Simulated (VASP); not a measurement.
Write the native input for VASP 6.6.1 that does the following.

| Quantity | Value |
| --- | --- |
| Task | single point |
| Functional | PBEsol |
| Potentials or basis | VASP PAW PBE potentials, release 64 (Nb_sv, H) |
| Cutoff | 520 eV |
| k mesh | 16 × 16 × 16 |
| Occupations | fermi-dirac, width 0.05 eV |
| Spin | no spin polarisation |
| Dipole correction | no |
| Further INCAR settings | ALGO = Normal; EDIFF = 1e-06; NBANDS = 14 |

The structure of NbH2 lies in POSCAR:

```
NbH2
1.0
    0.0000000000      2.2335278051      2.2335278051
    2.2335278051      0.0000000000      2.2335278051
    2.2335278051      2.2335278051      0.0000000000
Nb H
1 2
Direct
    0.0000000000      0.0000000000      0.0000000000
    0.2500000000      0.2500000000      0.2500000000
    0.7500000000      0.7500000000      0.7500000000
```

These files were run (other wordings do the same):

INCAR

```
PREC     = Accurate       # precision mode
ENCUT    = 520            # plane-wave cutoff, eV
EDIFF    = 1E-6           # SCF threshold, eV
ISMEAR   = -1             # smearing method
SIGMA    = 0.05           # smearing width, eV
LREAL    = F              # projectors in reciprocal space
LASPH    = T              # aspherical terms in the spheres
NELM     = 100            # most SCF steps
ALGO     = Normal         # electronic algorithm
ISIF     = 2              # what is computed and relaxed
LWAVE    = F              # write WAVECAR
LCHARG   = F              # write CHGCAR
GGA      = PS             # functional
NBANDS   = 14             # bands
```

KPOINTS

```
regular mesh
0
Gamma
  16 16 16
```

Potentials or basis: VASP PAW PBE potentials, release 64 (Nb_sv, H).

Command:

```bash
$ cat potpaw_PBE.64/Nb_sv/POTCAR potpaw_PBE.64/H/POTCAR > POTCAR
$ mpirun -np 1 vasp_std > vasp.out
```

Results of the run:

| Quantity | Value |
| --- | --- |
| Pressure | 6.5 GPa |
| Band gap on the k mesh | zero (an odd number of electrons rules out a gap without spin polarisation) |

Caveat: the cell stands under pressure; the PAW data sets were made with another functional, which shifts forces and pressure a little; an odd number of electrons without spin polarisation forces a metal; a magnetic or distorted state may lie lower.

Run time: 30 s on 1 thread of Oxide Virtual Turin-like Processor (shared host), peak memory 0.14 GiB.
